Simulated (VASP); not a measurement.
LiF:

```
Li F
1.0
     2.38375    0.00000    0.00000
    -1.19187    2.06438    0.00000
     0.00000    0.00000    3.88551
Li F
2 2
Direct
  0.00000 0.00000 0.00000
  0.00000 0.00000 0.50000
  0.33333 0.66667 0.25000
  0.66667 0.33333 0.75000
```

- Program: VASP 6.6.1
- Task: relaxation of cell and atoms
- Functional: PBEsol
- Potentials or basis: VASP PAW PBE potentials, release 64 (Li_sv, F_h)
- Cutoff: 1350 eV
- k mesh: 9 × 9 × 6
- Occupations: fermi-dirac, width 0.03 eV
- Spin: no spin polarisation

At the start: pressure 116.8 GPa; volume 4.78 Å³/atom.

How do energy, volume and symmetry change on relaxing?

Over 9 steps the energy falls by 766.2 meV/atom and the volume is 8.03 Å³/atom (+67.9 %); space group P6_3/mmc (No. 194, to 0.1 Å) before and after.

Step by step:
```tsv
step	energy change (eV)	largest force (eV/Å)	pressure (GPa)	volume (Å³)
1	0.0000	0.0000	116.80	19.12
2	-3.0287	0.0000	4.84	30.47
3	-3.0506	0.0000	1.98	31.45
4	-3.0459	0.0000	-2.86	33.48
5	-3.0562	0.0000	-0.24	32.32
6	-3.0556	0.0000	0.53	32.01
7	-3.0618	0.0000	0.54	31.98
8	-3.0643	0.0000	0.57	31.94
9	-3.0647	0.0000	0.15	32.11
```

Final structure:
```xyz
4
Lattice="2.7817 0.0000 0.0000 -1.3909 2.4090 0.0000 0.0000 0.0000 4.7919" Properties=species:S:1:pos:R:3 pbc="T T T"
Li    0.0000    0.0000    4.7919
Li    0.0000    0.0000    2.3960
F     0.0000    1.6060    1.1980
F     1.3909    0.8030    3.5939
```

Caveat: the volume moved by over 15 % at a fixed basis, so the end points are rough; the PAW data sets were made with another functional, which shifts forces and pressure a little.

Timing: the PBEsol cell relaxation behind this (4 atoms in its input) took 5.4 min of wall time on one MPI rank of Intel Xeon Platinum 8259CL (Skylake/Cascade Lake). Launch command: `mpirun -np 1 vasp_std > vasp.out`. The host was shared, so the time is rough.
